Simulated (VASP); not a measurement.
Write the native input for VASP 6.6.1 that does the following.

* Task: single point
* Functional: PBEsol
* Potentials or basis: VASP PAW PBE potentials, release 64 (S, W_sv)
* Cutoff: 400 eV
* k mesh: 12 × 12 × 1
* Occupations: gaussian, width 0.02 eV
* Spin: no spin polarisation
* Dipole correction: yes
* Further INCAR settings: ALGO = Normal; EDIFF = 1e-06; NBANDS = 20; NELMDL = -8

The structure of WS2 lies in POSCAR:

```
WS2
1.0
    3.1372350000      0.0000000000      0.0000000000
   -1.5686175000      2.7169252076      0.0000000000
    0.0000000000      0.0000000000     30.0839999998
S W
2 1
Direct
    0.6666666667      0.3333333333      0.2991976309
    0.6666666667      0.3333333333      0.4035679588
    0.3333333333      0.6666666667      0.3513827948
```

The input as run:

INCAR

```
SYSTEM = WS2
ALGO = Normal
DIPOL = 0.5 0.5 0.351
EDIFF = 1E-6
ENCUT = 400
GGA = PS
GGA_COMPAT = .False.
IDIPOL = 3
ISIF = 2
ISMEAR = 0
LASPH = .True.
LCHARG = .False.
LDIPOL = .True.
LREAL = .False.
LWAVE = .False.
NBANDS = 20
NELM = 120
NELMDL = -8
PREC = Accurate
SIGMA = 0.02
```

KPOINTS

```
k-points
0
Gamma
  12 12 1
  0 0 0
```

Potentials or basis: VASP PAW PBE potentials, release 64 (S, W_sv).

Launch:

```console
$ cat potpaw_PBE.64/S/POTCAR potpaw_PBE.64/W_sv/POTCAR > POTCAR
$ mpirun -np 1 vasp_std > vasp.out
```

Results of the run:

The largest force is 0.023 eV/Å and the band gap on the k mesh is 1.98 eV.

Caveat: the PAW data sets were made with another functional, which shifts forces and pressure a little; spin-orbit coupling is left out, which moves the levels of the heavy elements.

It took 2.4 min on 1 thread of Intel(R) Xeon(R) Processor (Emerald Rapids), with other jobs on the host, peak memory 0.28 GiB.
